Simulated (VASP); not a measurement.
# Al in VASP: a series of runs, part 2 of 2

VASP 6.6.1.

**3. Single point, PBE**

The input, INCAR:

```
PREC     = Accurate       # precision mode
ENCUT    = 400            # plane-wave cutoff, eV
EDIFF    = 1E-6           # SCF threshold, eV
ISMEAR   = -1             # smearing method
SIGMA    = 0.08           # smearing width, eV
LREAL    = False          # projectors in reciprocal space
LASPH    = True           # aspherical terms in the spheres
NELM     = 120            # most SCF steps
ALGO     = Normal         # electronic algorithm
ISIF     = 2              # what is computed and relaxed
LWAVE    = False          # write WAVECAR
LCHARG   = False          # write CHGCAR
LDIPOL   = True         
IDIPOL   = 3            
DIPOL    = 0.5 0.5 0.500
GGA      = PE             # functional
NBANDS   = 12             # bands
GGA_COMPAT= False        
NELMDL   = -8
```

The input, KPOINTS:

```
regular mesh
0
Gamma
  13 9 1
```

The input, POSCAR:

```
Al
1.0
    2.8574853682      0.0000000000      0.0000000000
    0.0000000000      4.0410945620      0.0000000000
    0.0000000000      0.0000000000     18.8575000000
Al
3
Direct
    0.0000000000      0.0000000000      0.4245342840
    0.5000000000      0.5000000000      0.4999999959
    0.0000000000      0.0000000000      0.5754657201
```

Potentials or basis: VASP PAW PBE potentials, release 64 (Al).

Launch:

```bash
> cat potpaw_PBE.64/Al/POTCAR > POTCAR
> mpirun -np 1 vasp_std > vasp.out
```

OUTCAR:

```text
PREC = Accurate
   ENCUT = 400
   EDIFF = 1E-6
   ISMEAR = -1
   LREAL = False
   LASPH = True
   NELM = 120
   ISIF = 2
   GGA = PE
   NELMDL = -8

 ion  position               nearest neighbor table
   1  0.000  0.000  0.425-   3 2.85   2 2.85   2 2.85   2 2.85   2 2.85
   2  0.500  0.500  0.500-   1 2.85   1 2.85   1 2.85   1 2.85   3 2.85   3 2.85   3 2.85   3 2.85

   3  0.000  0.000  0.575-   1 2.85   2 2.85   2 2.85   2 2.85   2 2.85

  LATTYP: Found a simple orthorhombic cell.
 ALAT       =     2.8574853682
 B/A-ratio  =     1.4142135624
 C/A-ratio  =     6.5993338793

  Lattice vectors:

 A1 = (   2.8574853682,   0.0000000000,   0.0000000000)
 A2 = (   0.0000000000,   4.0410945620,   0.0000000000)
 A3 = (   0.0000000000,   0.0000000000,  18.8575000000)

Analysis of symmetry for initial positions (statically):
=====================================================================
 Subroutine PRICEL returns:
 Original cell was already a primitive cell.

 Routine SETGRP: Setting up the symmetry group for a
 simple orthorhombic supercell.

 Subroutine GETGRP returns: Found  8 space group operations
 (whereof  8 operations were pure point group operations)
 out of a pool of  8 trial point group operations.

The static configuration has the point symmetry D_2h.

Analysis of symmetry for dynamics (positions and initial velocities):
=====================================================================
 Subroutine PRICEL returns:
 Original cell was already a primitive cell.

 Routine SETGRP: Setting up the symmetry group for a
 simple orthorhombic supercell.

 Subroutine GETGRP returns: Found  8 space group operations
 (whereof  8 operations were pure point group operations)
 out of a pool of  8 trial point group operations.

The dynamic configuration has the point symmetry D_2h.

 Subroutine INISYM returns: Found  8 space group operations
 (whereof  8 operations are pure point group operations),
 and found     1 'primitive' translations

----------------------------------------------------------------------------------------

                                     Primitive cell

  volume of cell :     217.7545

  direct lattice vectors                    reciprocal lattice vectors
     2.857485368  0.000000000  0.000000000     0.349958047  0.000000000  0.000000000
     0.000000000  4.041094562  0.000000000     0.000000000  0.247457708  0.000000000
     0.000000000  0.000000000 18.857500000     0.000000000  0.000000000  0.053029299

  length of vectors
     2.857485368  4.041094562 18.857500000     0.349958047  0.247457708  0.053029299

  position of ions in fractional coordinates (direct lattice)
     0.000000000  0.000000000  0.424534284
     0.500000000  0.500000000  0.499999996
     0.000000000  0.000000000  0.575465720

  ion indices of the primitive-cell ions
   primitive index   ion index
                 1           1
                 2           2
                 3           3

----------------------------------------------------------------------------------------

 KPOINTS: regular mesh

Automatic generation of k-mesh.
 Grid dimensions read from file:
 generate k-points for:   13    9    1

 Generating k-lattice:

[... 51 lines left out ...]
 SYSTEM =  unknown system
   PREC   = accura    normal or accurate (medium, high low for compatibility)
   ISTART =      0    job   : 0-new  1-cont  2-samecut
   ICHARG =      2    charge: 1-file 2-atom 10-const
   ISPIN  =      1    spin polarized calculation?
   LNONCOLLINEAR =      F non collinear calculations
   LSORBIT =      F    spin-orbit coupling
   LASPH  =      T    aspherical Exc in radial PAW
   ENCUT  =  400.0 eV  29.40 Ry    5.42 a.u.   4.66  6.59 30.75*2*pi/ulx,y,z
   NELM   =    120;   NELMIN=  2; NELMDL= -8     # of ELM steps
   EDIFF  = 0.1E-05   stopping-criterion for ELM
   LREAL  =      F    real-space projection
   EDIFFG = 0.1E-04   stopping-criterion for IOM
   NSW    =      0    number of steps for IOM
   IBRION =     -1    ionic relax: 0-MD 1-quasi-New 2-CG
   NFREE  =      0    steps in history (QN), initial steepest desc. (CG)
   ISIF   =      2    stress and relaxation
   ISYM   =      2    0-nonsym 1-usesym 2-fastsym
   POTIM  = 0.5000    time-step for ionic-motion
   TEBEG  =    0.0;   TEEND  =   0.0 temperature during run
   PSTRESS=    0.0 pullay stress
   NELECT =       9.0000    total number of electrons
   NUPDOWN=      -1.0000    fix difference up-down
   EMIN   =  10.00;   EMAX   =-10.00  energy-range for DOS
   EFERMI =   0.00;   METHOD = LEGACY
   ISMEAR =    -1;   SIGMA  =   0.08  broadening in eV -4-tet -1-fermi 0-gaus
   EFERMI_NEDOS =   21; number of points for ismear=-14 and -15
   IALGO  =     38    algorithm
   IMIX   =      4    mixing-type and parameters
     AMIX     =   0.40;   BMIX     =  1.00
     AMIX_MAG =   1.60;   BMIX_MAG =  1.00
  volume/ion in A,a.u.               =      72.58       489.83
  Fermi-wavevector in a.u.,A,eV,Ry     =   0.566022  1.069626  4.359046  0.320381
  Thomas-Fermi vector in A             =   1.604244
   LORBIT       =      0    0 simple, 1 ext, 2 COOP (PROOUT), +10 PAW based schemes
   GGA     = PE    functional components
   LHFCALC =     F    Hartree Fock is set to
   AEXX    =    0.0000 exact exchange contribution
   IVDW    =     0    specifies the selected vdW correction
   LEPSILON=     F    determine dielectric tensor
   LRPA    =     F    only Hartree local field effects (RPA)
 non-spin polarized calculation
  energy-cutoff  :      400.00
  volume of cell :      217.75
 maximum number of plane-waves:      3992
 NGX is ok and might be reduce to    20

 dipolmoment           0.000000      0.000000      0.000000 electrons x Angstroem

 number of electron       9.0000000 magnetization

 dipolmoment           0.000000      0.000000     -0.000000 electrons x Angstroem

 Free energy of the ion-electron system (eV)
  ---------------------------------------------------
  ext. energy  EPLUGINS =         0.00000000
  ---------------------------------------------------
  free energy    TOTEN  =        -9.85333808 eV

  energy without entropy =       -9.82065310  energy(sigma->0) =       -9.83699559

 E-fermi :  -1.4444     XC(G=0):  -3.4210

 val. band max:       -1.4455973416   @ k =   0.3846   0.4444   0.0000
 cond. band min:      -1.3970415385   @ k =   0.4615   0.3333   0.0000
 fundamental gap:      0.0485558031
 Fermi energy:        -1.4443759849

 k-point     1 :       0.0000    0.0000    0.0000
  band No.  band energies     occupation
      1     -10.9447      2.00000
      2      -7.3359      2.00000
      3      -3.6218      2.00000
      4      -2.8327      2.00000
      5      -1.1477      0.04786
      6      -0.2741      0.00000
      7       0.7657      0.00000
      8       2.3141      0.00000
      9       2.4715      0.00000
     10       3.4077      0.00000
     11       3.4936      0.00000
     12       5.1103      0.00000
[... 331 lines left out ...]
 k-point    24 :       0.1538    0.3333    0.0000
  band No.  band energies     occupation
      1      -9.5461      2.00000
      2      -6.5607      2.00000
      3      -6.0740      2.00000
      4      -2.7129      2.00000
      5      -2.3494      1.99998
      6       1.2622      0.00000
      7       1.7626      0.00000
      8       2.3279      0.00000
      9       3.8327      0.00000
     10       4.3305      0.00000
     11       4.8623      0.00000
     12       4.9335      0.00000

 [... further k-points ...]

------------------------ aborting loop because EDIFF is reached ----------------------------------------

 vacuum level on the upper side and lower side of the slab       (xc-potential included)        -0.135        -0.135

  FORCE on cell =-STRESS in cart. coord.  units (eV):
  Direction    XX          YY          ZZ          XY          YZ          ZX
  --------------------------------------------------------------------------------------
  -------------------------------------------------------------------------------------
  Total       -3.4622018     -1.4316166     -0.0109960     -0.0000000      0.0000000      0.0000000
  in kB      -25.4739217    -10.5334386     -0.0809053     -0.0000000      0.0000000      0.0000000
  external PRESSURE =     -12.0294219 kB  Pullay stress =       0.0000000 kB

 VOLUME and BASIS-vectors are now :
 -----------------------------------------------------------------------------
  energy-cutoff  :      400.00
  volume of cell :      217.75
      direct lattice vectors                 reciprocal lattice vectors
     2.857485368  0.000000000  0.000000000     0.349958047  0.000000000  0.000000000
     0.000000000  4.041094562  0.000000000     0.000000000  0.247457708  0.000000000
     0.000000000  0.000000000 18.857500000     0.000000000  0.000000000  0.053029299

 POSITION                                       TOTAL-FORCE (eV/Angst)
 -----------------------------------------------------------------------------------
      0.00000      0.00000      8.00566         0.000000      0.000000      0.001831
      1.42874      2.02055      9.42875         0.000000      0.000000      0.000000
      0.00000      0.00000     10.85184         0.000000      0.000000     -0.001831
 -----------------------------------------------------------------------------------
    total drift:                                0.000000      0.000000      0.000002

  FREE ENERGIE OF THE ION-ELECTRON SYSTEM (eV)
  ---------------------------------------------------
  free  energy   TOTEN  =        -9.8533380793 eV

  energy  without entropy=       -9.8206531012  energy(sigma->0) =       -9.83699559

 vacuum level on the upper side and lower side of the slab         2.753         2.753
```

Wall time 98 s (1 thread of Intel Xeon (Emerald Rapids), shared host); peak memory 0.25 GiB.

Results:

```yaml
Free_energy: -9.8533 eV
Band_gap_on_the_k_mesh: zero (an odd number of electrons rules out a gap without spin polarisation)
```

**4. Single point, PBE**

The input, INCAR:

```
SYSTEM = Al
ALGO = Normal
DIPOL = 0.5 0.5 0.500
EDIFF = 1E-6
ENCUT = 400
GGA = PE
GGA_COMPAT = .False.
IDIPOL = 3
ISIF = 2
ISMEAR = -1
LASPH = .True.
LCHARG = .False.
LDIPOL = .True.
LREAL = .False.
LWAVE = .False.
NBANDS = 12
NELM = 120
NELMDL = -8
PREC = Accurate
SIGMA = 0.08
```

The input, KPOINTS:

```
k-points
0
Gamma
  13 9 1
  0 0 0
```

The input, POSCAR:

```
Al
1.0
    2.8574853682      0.0000000000      0.0000000000
    0.0000000000      4.0410945620      0.0000000000
    0.0000000000      0.0000000000     18.8575000000
Al
3
Direct
    0.0000000000      0.0000000000      0.4242347775
    0.5000000000      0.5000000000      0.5000000000
    0.0000000000      0.0000000000      0.5757652225
```

Potentials or basis: VASP PAW PBE potentials, release 64 (Al).

Launch:

```bash
> cat potpaw_PBE.64/Al/POTCAR > POTCAR
> mpirun -np 1 vasp_std > vasp.out
```

OUTCAR:

```text
SYSTEM = Al
   EDIFF = 1E-6
   ENCUT = 400
   GGA = PE
   ISIF = 2
   ISMEAR = -1
   LASPH = .True.
   LREAL = .False.
   NELM = 120
   NELMDL = -8
   PREC = Accurate

 ion  position               nearest neighbor table
   1  0.000  0.000  0.424-   3 2.86   2 2.86   2 2.86   2 2.86   2 2.86
   2  0.500  0.500  0.500-   1 2.86   3 2.86   1 2.86   3 2.86   1 2.86   3 2.86   1 2.86   3 2.86

   3  0.000  0.000  0.576-   1 2.86   2 2.86   2 2.86   2 2.86   2 2.86

  LATTYP: Found a simple orthorhombic cell.
 ALAT       =     2.8574853682
 B/A-ratio  =     1.4142135624
 C/A-ratio  =     6.5993338793

  Lattice vectors:

 A1 = (   2.8574853682,   0.0000000000,   0.0000000000)
 A2 = (   0.0000000000,   4.0410945620,   0.0000000000)
 A3 = (   0.0000000000,   0.0000000000,  18.8575000000)

Analysis of symmetry for initial positions (statically):
=====================================================================
 Subroutine PRICEL returns:
 Original cell was already a primitive cell.

 Routine SETGRP: Setting up the symmetry group for a
 simple orthorhombic supercell.

[... 192 lines left out ...]
     12       5.0995      0.00000
[... 331 lines left out ...]
 k-point    24 :       0.1538    0.3333    0.0000
  band No.  band energies     occupation
      1      -9.5250      2.00000
      2      -6.5420      2.00000
      3      -6.0763      2.00000
      4      -2.7120      2.00000
      5      -2.3535      1.99998
      6       1.2461      0.00000
      7       1.7537      0.00000
      8       2.3483      0.00000
      9       3.8299      0.00000
     10       4.3251      0.00000
     11       4.8713      0.00000
     12       4.9447      0.00000

 [... further k-points ...]

------------------------ aborting loop because EDIFF is reached ----------------------------------------

 vacuum level on the upper side and lower side of the slab       (xc-potential included)        -0.137        -0.137

  FORCE on cell =-STRESS in cart. coord.  units (eV):
  Direction    XX          YY          ZZ          XY          YZ          ZX
  --------------------------------------------------------------------------------------
  -------------------------------------------------------------------------------------
  Total       -3.4851588     -1.4571168     -0.0967627      0.0000000      0.0000000      0.0000000
  in kB      -25.6428336    -10.7210616     -0.7119531      0.0000000      0.0000000      0.0000000
  external PRESSURE =     -12.3586161 kB  Pullay stress =       0.0000000 kB

 VOLUME and BASIS-vectors are now :
 -----------------------------------------------------------------------------
  energy-cutoff  :      400.00
  volume of cell :      217.75
      direct lattice vectors                 reciprocal lattice vectors
     2.857485368  0.000000000  0.000000000     0.349958047  0.000000000  0.000000000
     0.000000000  4.041094562  0.000000000     0.000000000  0.247457708  0.000000000
     0.000000000  0.000000000 18.857500000     0.000000000  0.000000000  0.053029299

 POSITION                                       TOTAL-FORCE (eV/Angst)
 -----------------------------------------------------------------------------------
      0.00000      0.00000      8.00001         0.000000      0.000000      0.031845
      1.42874      2.02055      9.42875         0.000000      0.000000      0.000000
      0.00000      0.00000     10.85749         0.000000      0.000000     -0.031845
 -----------------------------------------------------------------------------------
    total drift:                                0.000000      0.000000      0.000000

  FREE ENERGIE OF THE ION-ELECTRON SYSTEM (eV)
  ---------------------------------------------------
  free  energy   TOTEN  =        -9.8531445001 eV

  energy  without entropy=       -9.8205078539  energy(sigma->0) =       -9.83682618

 vacuum level on the upper side and lower side of the slab         2.753         2.753
```

stdout:

```text
POSCAR found type information on POSCAR Al
 POSCAR found :  1 types and       3 ions
 scaLAPACK will be used
 LDA part: xc-table for (Slater+PW92), standard interpolation
 POSCAR, INCAR and KPOINTS ok, starting setup
 FFT: planning ... GRIDC
 FFT: planning ... GRID_SOFT
 FFT: planning ... GRID
 WAVECAR not read
 entering main loop
```

Run time: 83 s. Hardware: 1 thread of Intel Xeon 8481C, shared host; peak memory 0.26 GiB.

What came out:

- Free energy: -9.8531 eV
- Largest force: 0.032 eV/Å
- Band gap on the k mesh: zero (an odd number of electrons rules out a gap without spin polarisation)

Forces on the atoms (eV/Å):
```
Al   0.000  0.000  0.032
Al   0.000  0.000  0.000
Al   0.000  0.000 -0.032
```

**5. Overview**

```tsv
cell	cutoff (eV)	gap on the mesh (eV)
as given, atomic positions A	520	none
as given, atomic positions A	400	none
as given, atomic positions B	400	none
```

Alike in all rows: task single point; level PBE; potentials or basis VASP PAW PBE potentials, release 64 (Al); no spin polarisation; k mesh 13 × 9 × 1; smearing fermi-dirac 0.08 eV.

Absolute energies hang on the potentials; compare differences alone.

The gap in the log of VASP goes by the Fermi energy; the results here count the filled bands.